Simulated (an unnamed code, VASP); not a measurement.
# Two plane-wave programs on CoSi2

```
CELL_PARAMETERS angstrom
0.00000 2.71602 2.71602
2.65625 0.05977 2.65625
2.65625 2.65625 0.05977
ATOMIC_POSITIONS crystal
Co 0.00000 0.00000 0.00000
Si 0.25000 0.25000 0.25000
Si 0.75000 0.75000 0.75000
```

Change from the starting cell: strain +0.0450 x Voigt [0, 0, 0, 1, 0, 0], atoms carried along.

Alike in both runs: task single point; functional PBEsol; k mesh 16 × 16 × 16; occupations gaussian, width 0.15 eV; no spin polarisation.

```csv
,VASP,unnamed code
version,VASP 6.6.1,unnamed code
potentials or method,"VASP PAW PBE potentials, release 64 (Co, Si)","scalar-relativistic, plane waves, PAW"
plane-wave cutoff (eV),520,420
valence electrons in the cell,17,25
```

|  | VASP | unnamed code | unnamed code less VASP |
| --- | --- | --- | --- |
| gap on the k mesh at the Fermi level (eV) | none | none | - |
| pressure (GPa) | 0.5 | 0.4 | -0.10 |
| traceless stress, the component that is largest in VASP (GPa) | -7.12 | -7.11 | +0.011 |
| rms of the force components (eV/Å) | 0.204 | 0.202 | -0.0016 |

VASP's potentials were made for PBE, not for PBEsol. Atom by atom the forces differ by 0.002 eV/Å (rms over components). A gap of «none» marks a metal or a gap that the smearing closes. With one functional, cell and mesh, what is left measures potentials, basis and numerics. VASP's potentials hold 17 valence electrons a cell and the unnamed code's 25, so a difference there can come from the potentials and not from the codes.

How long it took:

|  | VASP | unnamed code |
| --- | --- | --- |
| wall time | not given | 11 s |
| run on | 1 core | 1 thread |
| processor | Intel Xeon 6975P-C (Granite Rapids) | Intel Xeon 6975P-C (Granite Rapids) |
| launch command | `mpirun -np 1 vasp_std > vasp.out` | `dft run input.yaml --threads 1 --pin off --max-ram 2560MiB --backend cpu --events-out ev --progress --plain --runs-dir out` |

Each run was timed once on a host shared with other jobs, which can slow it. A time includes anything else that the run computed. The unnamed code was a development build. These times show the scale of the cost.
